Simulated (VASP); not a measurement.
Input of a VASP 6.6.1 run:

File INCAR:

```
PREC = Accurate
ENCUT = 520
EDIFF = 1E-6
ISMEAR = 0
SIGMA = 0.1
LREAL = False
LASPH = True
NELM = 100
ALGO = Normal
ISIF = 2
LWAVE = False
LCHARG = False
GGA = PE
NBANDS = 30
```

The input KPOINTS:

```
Automatic mesh
0
Gamma
  4 4 4
```

POSCAR

```
CaTa3
1.0
    4.3476828065      0.0000000000      0.0000000000
    0.0000000000      4.3476828065      0.0000000000
    0.0000000000      0.0000000000      4.3476828065
Ca Ta
1 3
Direct
    0.0000000000      0.0000000000      0.0000000000
    0.0000000000      0.5000000000      0.5000000000
    0.5000000000      0.0000000000      0.5000000000
    0.5000000000      0.5000000000      0.0000000000
```

Potentials or basis: VASP PAW PBE potentials, release 64 (Ca_sv, Ta_pv).

Run with:

```bash
$ cat potpaw_PBE.64/Ca_sv/POTCAR potpaw_PBE.64/Ta_pv/POTCAR > POTCAR
$ mpirun -np 1 vasp_std > vasp.out
```

(1) What does it give for the pressure?

(2) What does it give for the band gap on the k mesh?

Answers

(1) 0.2 GPa.

(2) zero (an odd number of electrons rules out a gap without spin polarisation).

Caveat: the k points lie up to 0.36 Å⁻¹ apart, too coarse for converged energies and pressures of a metal; spin-orbit coupling is left out, which moves the levels of the heavy elements.

The PBE single point behind this (4 atoms in its input) took 8.6 s on one MPI rank of Intel Xeon 6975P-C (Granite Rapids). The host was shared with other jobs, which can slow a run.
